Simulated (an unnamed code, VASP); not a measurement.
**YTlO2: VASP beside the unnamed code**

```xyz
4
Lattice="1.7562 1.0140 6.8256 -1.7562 1.0140 6.8256 0.0000 -2.0279 6.8256" Properties=species:S:1:pos:R:3 pbc="T T T"
Y     0.0000    0.0000   10.2384
Tl    0.0000    0.0000    0.0000
O     0.0000    0.0000   15.8835
O     0.0000    0.0000    4.5933
```

Change from the starting cell: strain +0.0500 x Voigt [0, 0, 1, 0, 0, 0], atoms carried along.

Alike in both runs: task single point; functional LDA; k mesh 9 × 9 × 9; occupations gaussian, width 0.05 eV; no spin polarisation.

```csv
,VASP,unnamed code
version,VASP 6.6.1,unnamed code
potentials or method,"VASP PAW LDA potentials, release 64 (Y_sv, Tl_d, O)","scalar-relativistic, plane waves, PAW"
plane-wave cutoff (eV),520,420
valence electrons in the cell,36,36
```

|  | VASP | unnamed code | unnamed code less VASP |
| --- | --- | --- | --- |
| gap on the k mesh at the Fermi level (eV) | 1.46 | 1.47 | +0.004 |
| least direct gap on the mesh (eV) | 1.77 | 1.78 | +0.012 |
| pressure (GPa) | -11.2 | -11.3 | -0.12 |
| traceless stress, the component that is largest in VASP (GPa) | -2.55 | -2.53 | +0.018 |
| rms of the force components (eV/Å) | 0.281 | 0.286 | +0.0055 |

LDA's correlation is that of Perdew and Zunger in VASP and of Perdew and Wang (1992) in the unnamed code. Atom by atom the forces differ by 0.005 eV/Å (rms over components).

Spin-orbit coupling is off throughout.
